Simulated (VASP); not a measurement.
Write the native input for VASP 6.6.1 that does the following.

* Task: single point
* Functional: r2SCAN
* Dispersion: rVV10
* Potentials or basis: VASP PAW PBE potentials, release 64 (P)
* Cutoff: 550 eV
* k mesh: 20 × 20 × 20
* Occupations: gaussian, width 0.1 eV
* Spin: no spin polarisation
* Dipole correction: no
* Further INCAR settings: ALGO = Normal; EDIFF = 1e-06; NBANDS = 8

P:

```
P
1.0
     1.96376    0.00000    0.00000
     0.00000    1.96376    0.00000
     0.00000    0.00000    1.96376
P
1
Direct
  0.00000 0.00000 0.00000
```

This isn't the form of P at room conditions, which is orthorhombic.

These files were run (other wordings do the same):

POSCAR

```
P
1.0
    1.9637635936      0.0000000000      0.0000000000
    0.0000000000      1.9637635936      0.0000000000
    0.0000000000      0.0000000000      1.9637635936
P
1
Direct
    0.0000000000      0.0000000000      0.0000000000
```

INCAR.step1

```
SYSTEM = P
PREC = Accurate
ENCUT = 550
ISMEAR = 0
SIGMA = 0.1
LREAL = .FALSE.
LASPH = .TRUE.
NELM = 120
NBANDS = 8
GGA = PE
ALGO = Normal
EDIFF = 1E-5
LWAVE = .TRUE.
LCHARG = .FALSE.
GGA_COMPAT = .FALSE.
```

INCAR.step2

```
SYSTEM = P
PREC = Accurate
ENCUT = 550
EDIFF = 1E-6
ISMEAR = 0
SIGMA = 0.1
LREAL = .FALSE.
LASPH = .TRUE.
NELM = 120
ALGO = Normal
ISIF = 2
LWAVE = .FALSE.
LCHARG = .TRUE.
METAGGA = R2SCAN
LMIXTAU = .TRUE.
LUSE_VDW = .TRUE.
IVDW_NL = 2
BPARAM = 11.95
CPARAM = 0.0093
LELF = .TRUE.
LVHAR = .TRUE.
NBANDS = 8
ISTART = 1
GGA_COMPAT = .FALSE.
```

KPOINTS

```
Automatic mesh
0
G
  20 20 20
  0 0 0
```

Potentials or basis: VASP PAW PBE potentials, release 64 (P).

The run is started by

```console
$ cat potpaw_PBE.64/P/POTCAR > POTCAR
$ cp INCAR.step1 INCAR
$ mpirun -np 1 vasp_std > vasp.out
$ cp INCAR.step2 INCAR
$ mpirun -np 1 vasp_std > vasp.out
```

It gave:

| Property | Result |
| --- | --- |
| Pressure | 295.8 GPa |
| Band gap on the k mesh | zero (an odd number of electrons rules out a gap without spin polarisation) |

Caveat: the cell stands under pressure; the PAW data sets were made with another functional, which shifts forces and pressure a little; an odd number of electrons without spin polarisation forces a metal; a magnetic or distorted state may lie lower.

Run time: 46 s on 1 thread of Intel Xeon 8259CL, on a shared host, peak memory 0.16 GiB.
